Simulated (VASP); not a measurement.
A run of VASP 6.6.1 is set up as follows.

File INCAR:

```
SYSTEM = FeSi
  PREC = Accurate
  ENCUT = 520
  EDIFF = 1E-7
  ISMEAR = 0
  SIGMA = 0.01
  LREAL = .False.
  LASPH = .True.
  NELM = 100
  ALGO = Normal
  ISIF = 2
  LWAVE = .False.
  LCHARG = .False.
  GGA = PE
  IBRION = 2
  NSW = 50
  EDIFFG = -0.01
```

The input KPOINTS:

```
regular mesh
0
Gamma
  8 8 8
  0 0 0
```

Contents of POSCAR:

```
FeSi
1.0
    4.5352727362      0.0000000000      0.0000000000
    0.0000000000      4.5352727362      0.0000000000
    0.0000000000      0.0000000000      4.5352727362
Fe Si
4 4
Direct
    0.1345045920      0.1345045920      0.1345045920
    0.3654954080      0.8654954080      0.6345045920
    0.6345045920      0.3654954080      0.8654954080
    0.8654954080      0.6345045920      0.3654954080
    0.8400460645      0.8400460645      0.8400460645
    0.6599539355      0.1599539355      0.3400460645
    0.3400460645      0.6599539355      0.1599539355
    0.1599539355      0.3400460645      0.6599539355
```

Potentials or basis: VASP PAW PBE potentials, release 64 (Fe, Si).

Run with:

```sh
$ cat potpaw_PBE.64/Fe/POTCAR potpaw_PBE.64/Si/POTCAR > POTCAR
$ mpirun -np 1 vasp_std > vasp.out
```

(1) Estimate the energy gained by relaxing.

(2) Predict the band gap on the k mesh.

Results:

(1) 0.3 meV/atom.

(2) 0.16 eV (least direct gap 0.17 eV).

Cost: the PBE relaxation behind this (8 atoms in its input) took 7.2 min (wall time) on one MPI rank of Intel Xeon 8481C. The host was shared with other jobs, which can slow a run.
